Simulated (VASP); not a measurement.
# YbGe2 in VASP: further runs

Runs on YbGe2. Level: PBEsol. Tasks: single point, relaxation of cell and atoms.

Everything below comes from runs of VASP 6.6.1. Logs are shortened: lines on timing, memory, paths and dates and some standing lists are left out, and cuts for length are marked.

## (1) The cell of the first run

It takes space group P6/mmm (No. 191, hexagonal). The conventional cell has a = 4.300 Å, b = 4.300 Å, c = 3.894 Å, α = 90.00°, β = 90.00°, γ = 120.00°. Within 4.2 Å of Yb (site symmetry 6/mmm) lie 12 Ge at 3.15 Å and 2 Yb at 3.89 Å. Ge (site symmetry -6m2) has 3 Ge at 2.48 Å and 6 Yb at 3.15 Å within 3.3 Å.

## (2) Single point, PBEsol

The input, INCAR:

```
PREC     = Accurate       # precision mode
ENCUT    = 520            # plane-wave cutoff, eV
EDIFF    = 1E-6           # SCF threshold, eV
ISMEAR   = 0              # smearing method
SIGMA    = 0.05           # smearing width, eV
LREAL    = F              # projectors in reciprocal space
LASPH    = T              # aspherical terms in the spheres
NELM     = 100            # most SCF steps
ALGO     = Normal         # electronic algorithm
ISIF     = 2              # what is computed and relaxed
LWAVE    = F              # write WAVECAR
LCHARG   = F              # write CHGCAR
GGA      = PS             # functional
NBANDS   = 33             # bands
```

The input, KPOINTS:

```
Automatic mesh
0
Gamma
  10 10 8
```

The input, POSCAR:

```
YbGe2
1.0
    4.2996581592      0.0000000000      0.0000000000
   -2.1498290796      3.7236131934      0.0000000000
    0.0000000000      0.0000000000      3.8935223627
Yb Ge
1 2
Direct
    0.0000000000      0.0000000000      0.0000000000
    0.3333333333      0.6666666667      0.5000000000
    0.6666666667      0.3333333333      0.5000000000
```

Potentials or basis: VASP PAW PBE potentials, release 64 (Yb, Ge_d).

The run is started by

```sh
$ cat potpaw_PBE.64/Yb/POTCAR potpaw_PBE.64/Ge_d/POTCAR > POTCAR
$ mpirun -np 1 vasp_std > vasp.out
```

OUTCAR:

```text
PREC = Accurate
   ENCUT = 520
   EDIFF = 1E-6
   ISMEAR = 0
   LREAL = F
   LASPH = T
   NELM = 100
   ISIF = 2
   GGA = PS

 ion  position               nearest neighbor table
   1  0.000  0.000  0.000-   2 3.15   3 3.15   2 3.15   3 3.15   2 3.15   2 3.15   3 3.15   3 3.15
                             3 3.15   3 3.15   2 3.15   2 3.15
   2  0.333  0.667  0.500-   3 2.48   3 2.48   3 2.48   1 3.15   1 3.15   1 3.15   1 3.15   1 3.15
                             1 3.15
   3  0.667  0.333  0.500-   2 2.48   2 2.48   2 2.48   1 3.15   1 3.15   1 3.15   1 3.15   1 3.15
                             1 3.15

  LATTYP: Found a hexagonal cell.
 ALAT       =     4.2996581592
 C/A-ratio  =     0.9055423056

  Lattice vectors:

 A1 = (   4.2996581592,   0.0000000000,   0.0000000000)
 A2 = (  -2.1498290796,   3.7236131934,   0.0000000000)
 A3 = (   0.0000000000,   0.0000000000,   3.8935223627)

Analysis of symmetry for initial positions (statically):
=====================================================================
 Subroutine PRICEL returns:
 Original cell was already a primitive cell.

 Routine SETGRP: Setting up the symmetry group for a
 hexagonal supercell.

 Subroutine GETGRP returns: Found 24 space group operations
 (whereof 24 operations were pure point group operations)
 out of a pool of 24 trial point group operations.

The static configuration has the point symmetry D_6h.

Analysis of symmetry for dynamics (positions and initial velocities):
=====================================================================
 Subroutine PRICEL returns:
 Original cell was already a primitive cell.

 Routine SETGRP: Setting up the symmetry group for a
 hexagonal supercell.

 Subroutine GETGRP returns: Found 24 space group operations
 (whereof 24 operations were pure point group operations)
 out of a pool of 24 trial point group operations.

The dynamic configuration has the point symmetry D_6h.

 Subroutine INISYM returns: Found 24 space group operations
 (whereof 24 operations are pure point group operations),
 and found     1 'primitive' translations

----------------------------------------------------------------------------------------

                                     Primitive cell

  volume of cell :      62.3363

  direct lattice vectors                    reciprocal lattice vectors
     4.299658159  0.000000000  0.000000000     0.232576629  0.134278179  0.000000000
    -2.149829080  3.723613193  0.000000000     0.000000000  0.268556359  0.000000000
     0.000000000  0.000000000  3.893522363     0.000000000  0.000000000  0.256836845

  length of vectors
     4.299658159  4.299658159  3.893522363     0.268556359  0.268556359  0.256836845

  position of ions in fractional coordinates (direct lattice)
     0.000000000  0.000000000  0.000000000
     0.333333333  0.666666667  0.500000000
     0.666666667  0.333333333  0.500000000

  ion indices of the primitive-cell ions
   primitive index   ion index
                 1           1
                 2           2
                 3           3

----------------------------------------------------------------------------------------

 KPOINTS: Automatic mesh

Automatic generation of k-mesh.
 Grid dimensions read from file:
 generate k-points for:   10   10    8

 Generating k-lattice:

  Cartesian coordinates                     Fractional coordinates (reciprocal lattice)
     0.023257663  0.013427818  0.000000000     0.100000000  0.000000000  0.000000000
     0.000000000  0.026855636  0.000000000     0.000000000  0.100000000  0.000000000
     0.000000000  0.000000000  0.032104606     0.000000000  0.000000000  0.125000000

  Length of vectors
     0.026855636  0.026855636  0.032104606

  Shift w.r.t. Gamma in fractional coordinates (k-lattice)
     0.000000000  0.000000000  0.000000000

 Subroutine IBZKPT returns following result:
 ===========================================

 Found     70 irreducible k-points:

 Following reciprocal coordinates:
            Coordinates               Weight
[... 49 lines left out ...]
      4     -19.4858      2.00000
      5     -19.4523      2.00000
      6     -19.4523      2.00000
[... 25 lines left out ...]
     32       9.2652      0.00000
     33      10.4920      0.00000

 k-point     2 :       0.1000    0.0000    0.0000
  band No.  band energies     occupation
      1     -46.4796      2.00000
      2     -19.5474      2.00000
      3     -19.5449      2.00000
      4     -19.4910      2.00000
      5     -19.4535      2.00000
      6     -19.4507      2.00000
[... 25 lines left out ...]
     32       9.3137      0.00000
     33      10.3895      0.00000

 k-point     3 :       0.2000    0.0000    0.0000
  band No.  band energies     occupation
      1     -46.4793      2.00000
      2     -19.5732      2.00000
      3     -19.5688      2.00000
      4     -19.4931      2.00000
      5     -19.4565      2.00000
      6     -19.4481      2.00000
[... 25 lines left out ...]
     32       9.5306      0.00000
     33      10.5295      0.00000

 k-point     4 :       0.3000    0.0000    0.0000
  band No.  band energies     occupation
      1     -46.4789      2.00000
      2     -19.5962      2.00000
      3     -19.5904      2.00000
      4     -19.4920      2.00000
      5     -19.4600      2.00000
      6     -19.4490      2.00000
[... 25 lines left out ...]
     32       9.4563      0.00000
     33      11.3506      0.00000

 k-point     5 :       0.4000    0.0000    0.0000
  band No.  band energies     occupation
      1     -46.4786      2.00000
      2     -19.6113      2.00000
      3     -19.6041      2.00000
      4     -19.4904      2.00000
      5     -19.4627      2.00000
      6     -19.4538      2.00000
[... 604 lines left out ...]
 k-point    22 :       0.2000    0.1000    0.1250
  band No.  band energies     occupation
      1     -46.4786      2.00000
      2     -19.5997      2.00000
      3     -19.5689      2.00000
      4     -19.4961      2.00000
      5     -19.4662      2.00000
      6     -19.4450      2.00000
[... 25 lines left out ...]
     32       9.8132      0.00000
     33      10.8172      0.00000

 k-point    23 :       0.3000    0.1000    0.1250
  band No.  band energies     occupation
      1     -46.4783      2.00000
      2     -19.6215      2.00000
      3     -19.5812      2.00000
      4     -19.4958      2.00000
      5     -19.4737      2.00000
      6     -19.4422      2.00000
[... 25 lines left out ...]
     32      10.5856      0.00000
     33      11.1538      0.00000

 k-point    24 :       0.4000    0.1000    0.1250
  band No.  band energies     occupation
      1     -46.4780      2.00000
      2     -19.6331      2.00000
      3     -19.5880      2.00000
      4     -19.4952      2.00000
      5     -19.4782      2.00000
      6     -19.4413      2.00000
[... 25 lines left out ...]
     32      10.5535      0.00000
     33      11.3229      0.00000

 [... further k-points ...]

------------------------ aborting loop because EDIFF is reached ----------------------------------------

  FORCE on cell =-STRESS in cart. coord.  units (eV):
  Direction    XX          YY          ZZ          XY          YZ          ZX
  --------------------------------------------------------------------------------------
  -------------------------------------------------------------------------------------
  Total        0.9639928      0.9639928      0.9133344      0.0000000      0.0000000      0.0000000
  in kB       24.7766856     24.7766856     23.4746564      0.0000000      0.0000000      0.0000000
  external PRESSURE =      24.3426759 kB  Pullay stress =       0.0000000 kB

 VOLUME and BASIS-vectors are now :
 -----------------------------------------------------------------------------
  energy-cutoff  :      520.00
  volume of cell :       62.34
      direct lattice vectors                 reciprocal lattice vectors
     4.299658159  0.000000000  0.000000000     0.232576629  0.134278179  0.000000000
    -2.149829080  3.723613193  0.000000000     0.000000000  0.268556359  0.000000000
     0.000000000  0.000000000  3.893522363     0.000000000  0.000000000  0.256836845

 POSITION                                       TOTAL-FORCE (eV/Angst)
 -----------------------------------------------------------------------------------
      0.00000      0.00000      0.00000        -0.000000      0.000000      0.000000
     -0.00000      2.48241      1.94676        -0.000000      0.000000     -0.000000
      2.14983      1.24120      1.94676         0.000000     -0.000000      0.000000
 -----------------------------------------------------------------------------------
    total drift:                                0.000000     -0.000000      0.000000

  FREE ENERGIE OF THE ION-ELECTRON SYSTEM (eV)
  ---------------------------------------------------
  free  energy   TOTEN  =       -15.2430398334 eV

  energy  without entropy=      -15.2410090260  energy(sigma->0) =      -15.24202443
```

Run time: 3.9 min. Hardware: 1 thread of Intel Xeon Platinum 8488C (Sapphire Rapids), shared host; peak memory 0.29 GiB.

What came out:

```yaml
Free_energy: -15.2430 eV
Pressure: 2.4 GPa
Band_gap_on_the_k_mesh: zero (band 26 reaches 5.51 eV, above the bottom of band 27 at 4.84 eV)
```

Caveat: the PAW data sets were made with another functional, which shifts forces and pressure a little; spin-orbit coupling is left out, which moves the levels of the heavy elements; without U or exact exchange the f levels are misplaced, which can close gaps and shift moments and volumes.

## (3) Single point, PBEsol

The input, INCAR:

```
ALGO = Normal ; EDIFF = 1E-6
ENCUT = 520 ; GGA = PS
ISIF = 2 ; ISMEAR = 0
LASPH = True ; LCHARG = False
LREAL = False ; LWAVE = False
NBANDS = 33 ; NELM = 100
PREC = Accurate ; SIGMA = 0.05
```

The input, KPOINTS:

```
k-points
0
Gamma
  10 10 8
```

POSCAR is that of step 2.

Potentials or basis: VASP PAW PBE potentials, release 64 (Yb, Ge_d).

The run is started by

```sh
$ cat potpaw_PBE.64/Yb/POTCAR potpaw_PBE.64/Ge_d/POTCAR > POTCAR
$ mpirun -np 1 vasp_std > vasp.out
```

Wall time 3.8 min (1 thread of Intel Xeon Platinum 8488C (Sapphire Rapids), shared host); peak memory 0.29 GiB.

It converged, with:

```yaml
Free_energy: -15.2430 eV
Pressure: 2.4 GPa
Band_gap_on_the_k_mesh: zero (band 26 reaches 5.51 eV, above the bottom of band 27 at 4.84 eV)
```

Stress tensor (GPa, compression positive):
```
2.48 0.00 0.00
0.00 2.48 0.00
0.00 0.00 2.35
```

Levels at points of the mesh, in eV from the Fermi level:
```
           k point  band 22  band 23  band 24  band 25  band 26  band 27  band 28  band 29  band 30  band 31
(0.00, 0.00, 0.00)    -0.46    -0.46    -0.35    -0.28    -0.12     0.14     1.92     1.92     3.14     4.23
(0.50, 0.00, 0.00)    -0.44    -0.43    -0.39    -0.38    -0.32     2.21     3.03     3.59     3.75     4.50
(0.00, 0.00, 0.50)    -0.40    -0.40    -0.35    -0.21    -0.21    -0.08    -0.08     2.09     2.09     2.63
(0.50, 0.00, 0.50)    -0.43    -0.41    -0.41    -0.39    -0.37     0.05     3.55     4.98     5.14     5.52
```

Caveat: the PAW data sets were made with another functional, which shifts forces and pressure a little; spin-orbit coupling is left out, which moves the levels of the heavy elements; without U or exact exchange the f levels are misplaced, which can close gaps and shift moments and volumes. Spin polarisation is off, so any magnetic state and its effect on volume and gap are missing.

## (4) Relaxation of cell and atoms, PBEsol

This run uses another cell than the first one, of 21.89 Å³/atom, 1.053 times its volume.

The input, INCAR:

```
ALGO = Normal
EDIFF = 1E-6
EDIFFG = -0.01
ENCUT = 600
GGA = PS
IBRION = 2
ISIF = 3
ISMEAR = 0
LASPH = T
LCHARG = F
LREAL = F
LWAVE = F
NELM = 100
NSW = 80
PREC = Accurate
SIGMA = 0.05
```

KPOINTS is that of step 3.

The input, POSCAR:

```
YbGe2
1.0
    4.1217255644      0.0000000000      0.0000000000
   -2.0608627822      3.5695190462      0.0000000000
    0.0000000000      0.0000000000      4.4628480762
Yb Ge
1 2
Direct
    0.0000000000      0.0000000000      0.0000000000
    0.3333333333      0.6666666667      0.5000000000
    0.6666666667      0.3333333333      0.5000000000
```

The run is started by

```sh
$ cat potpaw_PBE.64/Yb/POTCAR potpaw_PBE.64/Ge_d/POTCAR > POTCAR
$ mpirun -np 1 vasp_std > vasp.out
```

Run time: 49 min. Hardware: 1 thread of Intel Xeon Platinum 8488C (Sapphire Rapids), shared host; peak memory 0.34 GiB.

It converged, with:

- Free energy: -15.2451 eV
- Relaxed volume: 20.83 Å³/atom
- Relaxed cell: a = 4.302 Å, b = 4.302 Å, c = 3.899 Å, α = 90.00°, β = 90.00°, γ = 120.00°
- Space group after relaxing (to 0.05 Å): P6/mmm (No. 191)
- Energy gained by relaxing: 125.4 meV/atom
- Ionic steps: 25
- Pressure after relaxing: 0.0 GPa
- Band gap on the k mesh: zero (band 26 reaches 5.49 eV, above the bottom of band 27 at 4.81 eV)

Stress tensor (GPa, compression positive):
```
 0.08  0.00  0.00
 0.00  0.08  0.00
 0.00  0.00 -0.05
```

Step by step:
```tsv
step	energy change (eV)	largest force (eV/Å)	pressure (GPa)	volume (Å³)
1	0.0000	0.0000	0.52	65.66
2	-0.2811	0.0000	-1.96	66.12
3	-0.3312	0.0000	-2.68	66.16
4	-0.3395	0.0000	-3.32	66.19
5	-0.3732	0.0000	3.79	61.54
6	-0.3745	0.0000	0.22	62.89
7	-0.3731	0.0000	-0.74	63.26
8	-0.3739	0.0000	-0.55	63.05
9	-0.3742	0.0000	-0.51	62.98
10	-0.3754	0.0000	-0.13	62.81
11	-0.3754	0.0000	-0.50	62.82
12	-0.3762	0.0000	0.21	62.19
13	-0.3762	0.0000	0.89	62.33
14	-0.3758	0.0000	-0.18	62.64
15	-0.3760	0.0000	0.62	62.55
16	-0.3759	0.0000	0.00	62.62
17	-0.3759	0.0000	-0.06	62.61
18	-0.3759	0.0000	0.16	62.58
19	-0.3759	0.0000	-0.26	62.60
20	-0.3759	0.0000	-0.17	62.59
21	-0.3761	0.0000	0.29	62.52
22	-0.3761	0.0000	-0.40	62.52
23	-0.3761	0.0000	0.35	62.52
24	-0.3761	0.0000	-0.57	62.52
25	-0.3761	0.0000	0.03	62.50
```

Final structure:
```
Yb Ge
1.0
     4.30196    0.00000    0.00000
    -2.15098    3.72561    0.00000
     0.00000    0.00000    3.89942
Yb Ge
1 2
Direct
  0.00000 0.00000 0.00000
  0.33333 0.66667 0.50000
  0.66667 0.33333 0.50000
```

Levels at points of the mesh, in eV from the Fermi level:
| k point | band 24 | band 25 | band 26 | band 27 | band 28 | band 29 |
| --- | --- | --- | --- | --- | --- | --- |
| (0.00, 0.00, 0.00) | -0.36 | -0.28 | -0.12 | 0.15 | 1.93 | 1.93 |
| (0.50, 0.00, 0.00) | -0.39 | -0.38 | -0.32 | 2.20 | 3.02 | 3.58 |
| (0.00, 0.00, 0.50) | -0.35 | -0.21 | -0.21 | -0.06 | -0.06 | 2.10 |
| (0.50, 0.00, 0.50) | -0.41 | -0.39 | -0.37 | 0.05 | 3.55 | 4.98 |

Caveat: the PAW data sets were made with another functional, which shifts forces and pressure a little; spin-orbit coupling is left out, which moves the levels of the heavy elements; without U or exact exchange the f levels are misplaced, which can close gaps and shift moments and volumes. Spin polarisation is off, so any magnetic state and its effect on volume and gap are missing.

## (5) Single point, PBEsol

The input, INCAR:

```
PREC = Accurate
ENCUT = 520
EDIFF = 1E-6
ISMEAR = 0
SIGMA = 0.05
LREAL = F
LASPH = T
NELM = 100
ALGO = Normal
ISIF = 2
LWAVE = F
LCHARG = T
GGA = PS
LELF = T
LVHAR = T
NBANDS = 33
```

The input, KPOINTS:

```
regular mesh
0
Gamma
  10 10 8
```

The input, POSCAR:

```
YbGe2
1.0
    4.2996581592      0.0000000000      0.0429965816
   -2.1498290796      3.7236131934     -0.0214982908
    0.0389352236      0.0000000000      3.8935223627
Yb Ge
1 2
Direct
    0.0000000000      0.0000000000      0.0000000000
    0.3333333333      0.6666666667      0.5000000000
    0.6666666667      0.3333333333      0.5000000000
```

The run is started by

```sh
$ cat potpaw_PBE.64/Yb/POTCAR potpaw_PBE.64/Ge_d/POTCAR > POTCAR
$ mpirun -np 1 vasp_std > vasp.out
```

It took 15 min on 1 thread of Intel Xeon Platinum 8488C (Sapphire Rapids), shared host; peak memory 0.56 GiB.

Results (log left out):

* Free energy: -15.2408 eV
* Pressure: 0.3 GPa
* Largest force: 0.003 eV/Å
* Band gap on the k mesh: zero (band 26 reaches 5.52 eV, above the bottom of band 27 at 4.84 eV)

Forces in eV/Å, atoms in the order of the input:
```
Yb   0.000  0.000  0.000
Ge   0.000 -0.003  0.000
Ge   0.000  0.003  0.000
```

Stress tensor (GPa, compression positive):
```
 0.38  0.00 -0.57
 0.00  0.33  0.00
-0.57  0.00  0.26
```

Levels at points of the mesh, in eV from the Fermi level:
```
           k point  band 23  band 24  band 25  band 26  band 27  band 28  band 29  band 30
(0.00, 0.00, 0.00)    -0.47    -0.36    -0.29    -0.12     0.14     1.92     1.93     3.13
(0.50, 0.00, 0.00)    -0.44    -0.40    -0.39    -0.33     2.20     3.03     3.57     3.78
(0.00, 0.50, 0.00)    -0.44    -0.40    -0.39    -0.33     2.21     3.01     3.58     3.75
(0.00, 0.00, 0.50)    -0.40    -0.36    -0.21    -0.21    -0.08    -0.08     2.09     2.10
(0.50, 0.00, 0.50)    -0.42    -0.42    -0.40    -0.37     0.05     3.55     4.97     5.14
(0.00, 0.50, 0.50)    -0.42    -0.42    -0.40    -0.37     0.05     3.55     4.97     5.15
```

Caveat: the PAW data sets were made with another functional, which shifts forces and pressure a little; spin-orbit coupling is left out, which moves the levels of the heavy elements; without U or exact exchange the f levels are misplaced, which can close gaps and shift moments and volumes. Spin polarisation is off, so any magnetic state and its effect on volume and gap are missing.

## (6) Overview

| task | cell | cutoff (eV) | gap on the mesh (eV) | pressure (GPa) |
| --- | --- | --- | --- | --- |
| single point | a = 4.300, b = 4.300, c = 3.894 Å, angles 90.0, 90.0, 120.0°, 3 atoms | 520 | none | 2.4 |
| relaxation of cell and atoms | relaxed from a = 4.122, b = 4.122, c = 4.463 Å, angles 90.0, 90.0, 120.0°, 3 atoms | 600 | none | 0.0 |
| single point | a = 4.300, b = 4.300, c = 3.894 Å, angles 90.6, 88.9, 120.0°, 3 atoms | 520 | none | 0.3 |

Alike in all rows: level PBEsol; potentials or basis VASP PAW PBE potentials, release 64 (Yb, Ge_d); no spin polarisation; k mesh 10 × 10 × 8; smearing gaussian 0.05 eV.

Caveats: the PAW data sets were made with another functional, which shifts forces and pressure a little; spin-orbit coupling is left out, which moves the levels of the heavy elements; without U or exact exchange the f levels are misplaced, which can close gaps and shift moments and volumes.

Total energies depend on the potentials used, so only differences within one code and one set of settings carry meaning.
